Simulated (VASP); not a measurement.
CoO, 8 atoms in the cell. The cell holds a slab with vacuum, 8 atoms: a = 4.260 Å, b = 4.260 Å, c = 14.130 Å, α = 90.00°, β = 90.00°, γ = 90.00°. 

* Program: VASP 6.6.1
* Task: single point
* Functional: r2SCAN
* Potentials or basis: VASP PAW PBE potentials, release 64 (Co, O)
* Cutoff: 580 eV
* k mesh: 3 × 3 × 1
* Occupations: fermi-dirac, width 0.1 eV
* Spin: collinear spin, antiferromagnetic start
* Starting moments: [3.0, -3.0, 3.0, -3.0, 0.0, 0.0, 0.0, 0.0] μB
* Dipole correction: no
* Further INCAR settings: ALGO = Normal; EDIFF = 1e-06; NBANDS = 44

Potentials or basis: VASP PAW PBE potentials, release 64 (Co, O).

Launch:

```bash
$ cat potpaw_PBE.64/Co/POTCAR potpaw_PBE.64/O/POTCAR > POTCAR
$ cp INCAR.step1 INCAR
$ mpirun -np 1 vasp_std > vasp.out
$ cp INCAR.step2 INCAR
$ mpirun -np 1 vasp_std > vasp.out
```

Hardware: 1 thread of Oxide Virtual Turin-like Processor (shared host).

How long does it take, and how much memory?

It took 19 min on 1 thread of Oxide Virtual Turin-like Processor, on a shared host, peak memory 0.53 GiB. Counts: k points 4.
